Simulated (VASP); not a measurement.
Wanted: the native input for a VASP 6.6.1 run.

| Quantity | Value |
| --- | --- |
| Task | relaxation of cell and atoms |
| Functional | PBE |
| Potentials or basis | VASP PAW PBE potentials, release 64 (Si, C) |
| Cutoff | 600 eV |
| k mesh | 10 × 10 × 10 |
| Occupations | gaussian, width 0.02 eV |
| Spin | no spin polarisation |
| Dipole correction | no |
| Further INCAR settings | ALGO = Normal; EDIFF = 1e-07; IBRION = 2; EDIFFG = -0.002; NSW = 100; ISIF = 3 |

The structure of SiC lies in POSCAR:

```
SiC
1.0
    0.0000000000      2.1769966200      2.1769966200
    2.1769966200      0.0000000000      2.1769966200
    2.1769966200      2.1769966200      0.0000000000
Si C
1 1
Direct
    0.0000000000      0.0000000000      0.0000000000
    0.2500000000      0.2500000000      0.2500000000
```

These files were run (other wordings do the same):

INCAR

```
SYSTEM = SiC
  PREC = Accurate
  ENCUT = 600
  EDIFF = 1E-7
  ISMEAR = 0
  SIGMA = 0.02
  LREAL = .FALSE.
  LASPH = .TRUE.
  NELM = 120
  ALGO = Normal
  ISIF = 3
  LWAVE = .FALSE.
  LCHARG = .FALSE.
  GGA = PE
  IBRION = 2
  NSW = 100
  EDIFFG = -0.002
  GGA_COMPAT = .FALSE.
  NELMIN = 4
```

KPOINTS

```
Automatic mesh
0
G
  10 10 10
  0 0 0
```

Potentials or basis: VASP PAW PBE potentials, release 64 (Si, C).

The run is started by

```console
$ cat potpaw_PBE.64/Si/POTCAR potpaw_PBE.64/C/POTCAR > POTCAR
$ mpirun -np 1 vasp_std > vasp.out
```

It gave:

| Quantity | Value |
| --- | --- |
| Relaxed volume | 10.49 Å³/atom |
| Relaxed cell | a = 3.096 Å, b = 3.096 Å, c = 3.096 Å, α = 60.00°, β = 60.00°, γ = 60.00° |
| Space group after relaxing (to 0.1 Å) | F-43m (No. 216) |
| Energy gained by relaxing | 2.0 meV/atom |
| Ionic steps | 3 |
| Pressure after relaxing | 0.0 GPa |
| Band gap on the k mesh | 1.37 eV (least direct gap 4.53 eV) |

Wall time 25 s on 1 thread of Intel Xeon 8481C, on a shared host, peak memory 0.15 GiB.
